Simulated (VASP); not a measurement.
A run of VASP 6.6.1:

POSCAR

```
In2O3
1.0
    2.6987446187      1.5581209320      4.7572533666
   -2.6987446187      1.5581209320      4.7572533666
    0.0000000000     -3.1162418642      4.7572533665
In O
4 6
Direct
    0.8578310115      0.8578310115      0.8578310115
    0.3578310115      0.3578310115      0.3578310115
    0.1421689885      0.1421689885      0.1421689885
    0.6421689885      0.6421689885      0.6421689885
    0.4542604994      0.0457395006      0.7500000000
    0.0457395006      0.7500000000      0.4542604994
    0.5457395006      0.9542604994      0.2500000000
    0.2500000000      0.5457395006      0.9542604994
    0.9542604994      0.2500000000      0.5457395006
    0.7500000000      0.4542604994      0.0457395006
```

Contents of INCAR.step1:

```
SYSTEM = In2O3
PREC = Accurate
ENCUT = 520
EDIFF = 1E-5
ISMEAR = 0
SIGMA = 0.01
LREAL = .FALSE.
LASPH = .TRUE.
NELM = 100
ALGO = Normal
ISIF = 2
LWAVE = .TRUE.
LCHARG = .FALSE.
GGA = PE
NBANDS = 55
KPAR = 8
```

Contents of INCAR.step2:

```
SYSTEM = In2O3
PREC = Accurate
ENCUT = 520
EDIFF = 1E-6
ISMEAR = 0
SIGMA = 0.01
LREAL = .FALSE.
LASPH = .TRUE.
NELM = 100
ALGO = Normal
ISIF = 2
LWAVE = .FALSE.
LCHARG = .FALSE.
GGA = PE
LHFCALC = .TRUE.
HFSCREEN = 0.2079
PRECFOCK = Fast
ISTART = 1
NBANDS = 55
KPAR = 8
```

File KPOINTS:

```
Automatic mesh
0
G
  4 4 4
  0 0 0
```

Potentials or basis: VASP PAW PBE potentials, release 64 (In_d, O).

The run is started by

```console
$ cat potpaw_PBE.64/In_d/POTCAR potpaw_PBE.64/O/POTCAR > POTCAR
$ cp INCAR.step1 INCAR
$ mpirun -np 8 vasp_std > vasp.out
$ cp INCAR.step2 INCAR
$ mpirun -np 8 vasp_std > vasp.out
```

Hardware: 8 MPI ranks on Intel(R) Xeon(R) 6975P-C (Granite Rapids), with other jobs on the host.

Problem. Estimate the wall time of this run.

Solution. It took 20 min on 8 MPI ranks on Intel(R) Xeon(R) 6975P-C (Granite Rapids), with other jobs on the host, peak memory 0.45 GiB a rank. Counts: k points 13.
